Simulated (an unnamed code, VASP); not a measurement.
ZnO in VASP and in the unnamed code

File INCAR:

```
SYSTEM = ZnO
PREC = Accurate
ENCUT = 520
EDIFF = 1E-7
ISMEAR = -1
SIGMA = 0.02
LREAL = .FALSE.
LASPH = .TRUE.
NELM = 120
ALGO = Normal
ISIF = 2
LWAVE = .FALSE.
LCHARG = .FALSE.
GGA = PE
IBRION = 2
NSW = 80
EDIFFG = -0.02
GGA_COMPAT = .FALSE.
NELMIN = 4
```

File KPOINTS:

```
regular mesh
0
G
  11 11 6
  0 0 0
```

Contents of POSCAR:

```
ZnO
1.0
    3.2494000000      0.0000000000      0.0000000000
   -1.6247000000      2.8140629471      0.0000000000
    0.0000000000      0.0000000000      5.2558380000
Zn O
2 2
Direct
    0.3333333333      0.6666666667      0.0004799578
    0.6666666667      0.3333333333      0.5004799578
    0.3333333333      0.6666666667      0.3816200422
    0.6666666667      0.3333333333      0.8816200422
```

Input for the unnamed code:

```yaml
crystal:
  lattice:
    - [3.2494, 0.0, 0.0]
    - [-1.6247, 2.8140629471, 0.0]
    - [0.0, 0.0, 5.255838]
  atoms:
    - { symbol: Zn, position: [0.3333333333, 0.6666666667, 0.0004799578] }
    - { symbol: Zn, position: [0.6666666667, 0.3333333333, 0.5004799578] }
    - { symbol: O, position: [0.3333333333, 0.6666666667, 0.3816200422] }
    - { symbol: O, position: [0.6666666667, 0.3333333333, 0.8816200422] }
kpoints:
  mp_grid: { grid: [11, 11, 6] }
scf:
  occupations: { method: fermi_dirac, width: 0.02 }
hamiltonian:
  xc: pbe
  pseudopotentials: { kind: paw }
output:
  forces: true
  stress: true
  populations: true
  efg:
    quadrupole_moments_barn: { Zn: 0.122, O: -0.02558 }
    contact_densities: true
  write_density: true
  write_potential: true
  elf: true
  volumetric_format: npy
relax:
  f_tol: 0.02
  max_steps: 60
```

Change from the starting cell: z stretched by +1 %, ions relaxed.

Alike in both runs: task relaxation of the atoms; functional PBE; k mesh 11 × 11 × 6; occupations fermi-dirac, width 0.02 eV; no spin polarisation.

|  | VASP | unnamed code |
| --- | --- | --- |
| version | VASP 6.6.1 | unnamed code |
| potentials or method | VASP PAW PBE potentials, release 64 (Zn, O) | plane-wave PAW, scalar-relativistic |
| plane-wave cutoff (eV) | 520 | 420 |
| valence electrons in the cell | 36 | 36 |

```csv
,VASP,unnamed code,unnamed code less VASP
"gap on the k mesh at the Fermi level, each at its own relaxed structure (eV)",0.76,0.78,+0.015
```

The unnamed code's warnings: stress scf threshold loose.

Time and hardware:

|  | VASP | unnamed code |
| --- | --- | --- |
| wall time | not given | 6.2 s |
| run on | 1 core | 1 thread |
| processor | Intel Xeon Platinum 8259CL (Skylake/Cascade Lake) | AMD EPYC 9R45 (Zen 5) |
| launch command | `mpirun -np 1 vasp_std > vasp.out` | `dft run input.yaml --threads 1 --pin off --max-ram 3072MiB --backend cpu --events-out ev --progress --plain --runs-dir out` |

Each run was timed once on a host shared with other jobs, which can slow it. The unnamed code's time covers its whole relaxation, of 3 steps. The unnamed code was a development build. These times show the scale of the cost.
